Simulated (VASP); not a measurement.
# Ga4TeO (P1) in VASP: single point with PBE

Aim: the single point of Ga4TeO with PBE.

All numbers are computed with VASP 6.6.1; they aren't measurements. Logs are shortened: lines on timing, memory, paths and dates and some standing lists are left out, and cuts for length are marked.

## Step 1: The cell of the first run

The typed cell holds 6 atoms: a = 4.561 Å, b = 4.834 Å, c = 6.529 Å, α = 99.27°, β = 101.35°, γ = 81.47°.

## Step 2: Single point, PBE

The input, INCAR:

```
PREC     = Accurate       # precision mode
ENCUT    = 520            # plane-wave cutoff, eV
EDIFF    = 1E-6           # SCF threshold, eV
ISMEAR   = 0              # smearing method
SIGMA    = 0.2            # smearing width, eV
LREAL    = False          # projectors in reciprocal space
LASPH    = True           # aspherical terms in the spheres
NELM     = 100            # most SCF steps
ALGO     = Normal         # electronic algorithm
ISIF     = 2              # what is computed and relaxed
LWAVE    = False          # write WAVECAR
LCHARG   = False          # write CHGCAR
GGA      = PE             # functional
NBANDS   = 41             # bands
```

The input, KPOINTS:

```
regular mesh
0
Gamma
  6 4 4
```

The input, POSCAR:

```
Ga4TeO
1.0
   -0.2596562088      4.5287857103     -0.4752232691
   -4.7446091566      0.3603482984     -0.8525931677
   -0.1435674016     -0.6210180933      6.4977669364
Ga Te O
4 1 1
Direct
   -0.0617511429      0.5396376167      0.7219638780
    0.6458639663      0.7307147818      0.3675985210
    0.4706580994      0.3255266670      0.7127949857
    0.2558504978      0.3382888074      0.2334802490
    0.7899009802     -0.0086027451      0.0178170409
    0.3994775992      1.0744348723      0.4463453254
```

Potentials or basis: VASP PAW PBE potentials, release 64 (Ga_d, Te, O).

Launch:

```bash
> cat potpaw_PBE.64/Ga_d/POTCAR potpaw_PBE.64/Te/POTCAR potpaw_PBE.64/O/POTCAR > POTCAR
> mpirun -np 1 vasp_std > vasp.out
```

OUTCAR:

```text
PREC = Accurate
   ENCUT = 520
   EDIFF = 1E-6
   ISMEAR = 0
   LREAL = False
   LASPH = True
   NELM = 100
   ISIF = 2
   GGA = PE

 ion  position               nearest neighbor table
   1  0.938  0.540  0.722-   3 2.49   3 2.50   2 2.66   5 2.77
   2  0.646  0.731  0.368-   6 1.92   1 2.66   4 2.72   5 3.00
   3  0.471  0.326  0.713-   6 1.95   1 2.49   1 2.50   5 2.81
   4  0.256  0.338  0.233-   6 1.99   2 2.72   5 2.90   5 3.18
   5  0.790  0.991  0.018-   1 2.77   3 2.81   4 2.90   2 3.00   4 3.18
   6  0.399  0.074  0.446-   2 1.92   3 1.95   4 1.99

  LATTYP: Found a triclinic cell.
 ALAT       =     7.1210532713
 B/A-ratio  =     0.6405018736
 C/A-ratio  =     1.5109584311
 COS(alpha) =     0.0137562445
 COS(beta)  =     0.5524511021
 COS(gamma) =     0.7411525312

  Lattice vectors:

 A1 = (   5.0042653654,  -4.8891340087,   1.3278164368)
 A2 = (   0.2596562088,  -4.5287857103,   0.4752232691)
 A3 = (   9.6327857148,  -0.0996785035,  -4.7925806010)

Analysis of symmetry for initial positions (statically):
=====================================================================
 Subroutine PRICEL returns:
 Original cell was already a primitive cell.

 Routine SETGRP: Setting up the symmetry group for a
 triclinic supercell.

 Subroutine GETGRP returns: Found  1 space group operations
 (whereof  1 operations were pure point group operations)
 out of a pool of  2 trial point group operations.

The static configuration has the point symmetry C_1 .

Analysis of symmetry for dynamics (positions and initial velocities):
=====================================================================
 Subroutine PRICEL returns:
 Original cell was already a primitive cell.

 Routine SETGRP: Setting up the symmetry group for a
 triclinic supercell.

 Subroutine GETGRP returns: Found  1 space group operations
 (whereof  1 operations were pure point group operations)
 out of a pool of  2 trial point group operations.

The dynamic configuration has the point symmetry C_1 .

 Subroutine INISYM returns: Found  1 space group operations
 (whereof  1 operations are pure point group operations),
 and found     1 'primitive' translations

----------------------------------------------------------------------------------------

                                     Primitive cell

  volume of cell :     138.2786

  direct lattice vectors                    reciprocal lattice vectors
    -0.259656209  4.528785710 -0.475223269     0.013103859  0.223836273  0.021682474
    -4.744609157  0.360348298 -0.852593168    -0.210675183 -0.012694748 -0.005868132
    -0.143567402 -0.621018093  6.497766936    -0.026685008  0.014704860  0.154714827

  length of vectors
     4.561047962  4.834054412  6.528954758     0.225265439  0.211138874  0.157686398

  position of ions in fractional coordinates (direct lattice)
     0.938248857  0.539637617  0.721963878
     0.645863966  0.730714782  0.367598521
     0.470658099  0.325526667  0.712794986
     0.255850498  0.338288807  0.233480249
     0.789900980  0.991397255  0.017817041
     0.399477599  0.074434872  0.446345325

  ion indices of the primitive-cell ions
   primitive index   ion index
                 1           1
                 2           2
                 3           3
                 4           4
                 5           5
                 6           6

----------------------------------------------------------------------------------------

 KPOINTS: regular mesh

Automatic generation of k-mesh.
 Grid dimensions read from file:
 generate k-points for:    6    4    4

 Generating k-lattice:

  Cartesian coordinates                     Fractional coordinates (reciprocal lattice)
     0.002183977  0.037306045  0.003613746     0.166666667 -0.000000000  0.000000000
    -0.052668796 -0.003173687 -0.001467033     0.000000000  0.250000000  0.000000000
    -0.006671252  0.003676215  0.038678707     0.000000000  0.000000000  0.250000000

  Length of vectors
     0.037544240  0.052784719  0.039421600

  Shift w.r.t. Gamma in fractional coordinates (k-lattice)
     0.000000000  0.000000000  0.000000000

 Subroutine IBZKPT returns following result:
 ===========================================

 Found     52 irreducible k-points:

 Following reciprocal coordinates:
            Coordinates               Weight
  0.000000  0.000000  0.000000      1.000000
  0.166667  0.000000  0.000000      2.000000
  0.333333 -0.000000  0.000000      2.000000
  0.500000 -0.000000 -0.000000      1.000000
 -0.000000  0.250000  0.000000      2.000000
  0.166667  0.250000 -0.000000      2.000000
[... 16 lines left out ...]
  0.333333  0.250000  0.250000      2.000000
  0.500000  0.250000  0.250000      2.000000
 [... further k-points ...]
   k-points           NKPTS =     52   k-points in BZ     NKDIM =     52   number of bands    NBANDS=     41
   number of dos      NEDOS =    301   number of ions     NIONS =      6
   total plane-waves  NPLWV =  64800
   dimension x,y,z NGX =    36 NGY =   36 NGZ =   50
   dimension x,y,z NGXF=    72 NGYF=   72 NGZF=  100
   ions per type =               4   1   1
   NGX,Y,Z   is equivalent  to a cutoff of  13.12, 12.38, 12.73 a.u.
   NGXF,Y,Z  is equivalent  to a cutoff of  26.24, 24.76, 25.46 a.u.
 SYSTEM =  unknown system
   PREC   = accura    normal or accurate (medium, high low for compatibility)
   ISTART =      0    job   : 0-new  1-cont  2-samecut
   ICHARG =      2    charge: 1-file 2-atom 10-const
   ISPIN  =      1    spin polarized calculation?
   LNONCOLLINEAR =      F non collinear calculations
   LSORBIT =      F    spin-orbit coupling
   LASPH  =      T    aspherical Exc in radial PAW
   ENCUT  =  520.0 eV  38.22 Ry    6.18 a.u.   8.48  8.99 12.14*2*pi/ulx,y,z
   NELM   =    100;   NELMIN=  2; NELMDL= -5     # of ELM steps
   EDIFF  = 0.1E-05   stopping-criterion for ELM
   LREAL  =      F    real-space projection
[... 7 lines left out ...]
   TEBEG  =    0.0;   TEEND  =   0.0 temperature during run
   PSTRESS=    0.0 pullay stress
   NELECT =      64.0000    total number of electrons
   NUPDOWN=      -1.0000    fix difference up-down
   EMIN   =  10.00;   EMAX   =-10.00  energy-range for DOS
   EFERMI =   0.00;   METHOD = LEGACY
   ISMEAR =     0;   SIGMA  =   0.20  broadening in eV -4-tet -1-fermi 0-gaus
   EFERMI_NEDOS =   21; number of points for ismear=-14 and -15
   IALGO  =     38    algorithm
   IMIX   =      4    mixing-type and parameters
     AMIX     =   0.40;   BMIX     =  1.00
     AMIX_MAG =   1.60;   BMIX_MAG =  1.00
  volume/ion in A,a.u.               =      23.05       155.53
  Fermi-wavevector in a.u.,A,eV,Ry     =   1.266339  2.393033 21.818483  1.603613
  Thomas-Fermi vector in A             =   2.399544
   LORBIT       =      0    0 simple, 1 ext, 2 COOP (PROOUT), +10 PAW based schemes
   GGA     = PE    functional components
   LHFCALC =     F    Hartree Fock is set to
   AEXX    =    0.0000 exact exchange contribution
   IVDW    =     0    specifies the selected vdW correction
   LEPSILON=     F    determine dielectric tensor
   LRPA    =     F    only Hartree local field effects (RPA)
 non-spin polarized calculation
 Gauss-broadening in eV      SIGMA  =   0.20
  energy-cutoff  :      520.00
  volume of cell :      138.28
 maximum number of plane-waves:      3742
 NGX is ok and might be reduce to    36

 number of electron      64.0000021 magnetization

 Free energy of the ion-electron system (eV)
  ---------------------------------------------------
  ext. energy  EPLUGINS =         0.00000000
  ---------------------------------------------------
  free energy    TOTEN  =       -22.39686399 eV

  energy without entropy =      -22.38323414  energy(sigma->0) =      -22.39004907

 E-fermi :   4.2407     XC(G=0):  -9.4462

 val. band max:        4.1718521764   @ k =   0.0000   0.2500   0.2500
 cond. band min:       4.2592035404   @ k =   0.1667   0.2500   0.2500
 fundamental gap:      0.0873513640
 Fermi energy:         4.2406812575

 k-point     1 :       0.0000    0.0000    0.0000
  band No.  band energies     occupation
      1     -15.2497      2.00000
      2     -10.9436      2.00000
      3     -10.9136      2.00000
      4     -10.8702      2.00000
      5     -10.8563      2.00000
      6     -10.8447      2.00000
[... 33 lines left out ...]
     40       9.5467      0.00000
     41       9.9510      0.00000

 k-point     2 :       0.1667    0.0000    0.0000
  band No.  band energies     occupation
      1     -15.2465      2.00000
      2     -10.9480      2.00000
      3     -10.9140      2.00000
      4     -10.8792      2.00000
      5     -10.8640      2.00000
      6     -10.8483      2.00000
[... 33 lines left out ...]
     40       9.5751      0.00000
     41       9.7520      0.00000

 k-point     3 :       0.3333   -0.0000    0.0000
  band No.  band energies     occupation
      1     -15.2402      2.00000
      2     -10.9612      2.00000
      3     -10.9264      2.00000
      4     -10.9141      2.00000
      5     -10.8786      2.00000
      6     -10.8577      2.00000
[... 33 lines left out ...]
     40       9.7447      0.00000
     41      10.2186      0.00000

 k-point     4 :       0.5000   -0.0000   -0.0000
  band No.  band energies     occupation
      1     -15.2370      2.00000
      2     -10.9684      2.00000
      3     -10.9493      2.00000
      4     -10.9200      2.00000
      5     -10.8785      2.00000
      6     -10.8577      2.00000
[... 825 lines left out ...]
     40       9.4736      0.00000
     41      10.4255      0.00000

 k-point    23 :       0.3333    0.2500    0.2500
  band No.  band energies     occupation
      1     -15.2359      2.00000
      2     -10.9555      2.00000
      3     -10.9300      2.00000
      4     -10.9111      2.00000
      5     -10.8776      2.00000
      6     -10.8569      2.00000
[... 33 lines left out ...]
     40       9.6247      0.00000
     41      10.8249      0.00000

 k-point    24 :       0.5000    0.2500    0.2500
  band No.  band energies     occupation
      1     -15.2327      2.00000
      2     -10.9625      2.00000
      3     -10.9466      2.00000
      4     -10.9263      2.00000
      5     -10.8737      2.00000
      6     -10.8576      2.00000
[... 33 lines left out ...]
     40      10.1886      0.00000
     41      11.0474      0.00000

 [... further k-points ...]

------------------------ aborting loop because EDIFF is reached ----------------------------------------

  FORCE on cell =-STRESS in cart. coord.  units (eV):
  Direction    XX          YY          ZZ          XY          YZ          ZX
  --------------------------------------------------------------------------------------
  -------------------------------------------------------------------------------------
  Total        0.1921660      0.0681282      0.1351303     -0.0166243     -0.0035794      0.0248483
  in kB        2.2265488      0.7893738      1.5656992     -0.1926194     -0.0414728      0.2879067
  external PRESSURE =       1.5272072 kB  Pullay stress =       0.0000000 kB

 VOLUME and BASIS-vectors are now :
 -----------------------------------------------------------------------------
  energy-cutoff  :      520.00
  volume of cell :      138.28
      direct lattice vectors                 reciprocal lattice vectors
    -0.259656209  4.528785710 -0.475223269     0.013103859  0.223836273  0.021682474
    -4.744609157  0.360348298 -0.852593168    -0.210675183 -0.012694748 -0.005868132
    -0.143567402 -0.621018093  6.497766936    -0.026685008  0.014704860  0.154714827

 POSITION                                       TOTAL-FORCE (eV/Angst)
 -----------------------------------------------------------------------------------
     -2.90764      3.99523      3.78518        -0.004755      0.020415      0.001070
     -3.68743      2.96001      1.45864         0.046669      0.015080     -0.004936
     -1.76904      1.80615      4.13037        -0.022717     -0.019872      0.031653
     -1.70500      1.13560      1.10709        -0.031490     -0.011366     -0.021818
     -4.91145      3.92348     -1.10487         0.012810      0.016650     -0.009765
     -0.52097      1.55878      2.64694        -0.000515     -0.020907      0.003795
 -----------------------------------------------------------------------------------
    total drift:                               -0.000126      0.000180     -0.001261

  FREE ENERGIE OF THE ION-ELECTRON SYSTEM (eV)
  ---------------------------------------------------
  free  energy   TOTEN  =       -22.3968639879 eV

  energy  without entropy=      -22.3832341445  energy(sigma->0) =      -22.39004907
```

Run time: 3 min. Hardware: 1 thread of Intel Xeon 6975P-C (Granite Rapids), shared host; peak memory 0.41 GiB.

What came out:

| Item | Value |
| --- | --- |
| Free energy | -22.3969 eV |
| Pressure | 0.2 GPa |
| Largest force | 0.049 eV/Å |
| Band gap on the k mesh | 0.09 eV (least direct gap 0.22 eV) |

Forces in eV/Å, atoms in the order of the input:
```
Ga  -0.005  0.020  0.001
Ga   0.047  0.015 -0.005
Ga  -0.023 -0.020  0.032
Ga  -0.031 -0.011 -0.022
Te   0.013  0.017 -0.010
O   -0.001 -0.021  0.004
```

Stress tensor (GPa, compression positive):
```
 0.22 -0.02  0.03
-0.02  0.08  0.00
 0.03  0.00  0.16
```

Caveat: spin-orbit coupling is left out, which moves the levels of the heavy elements.
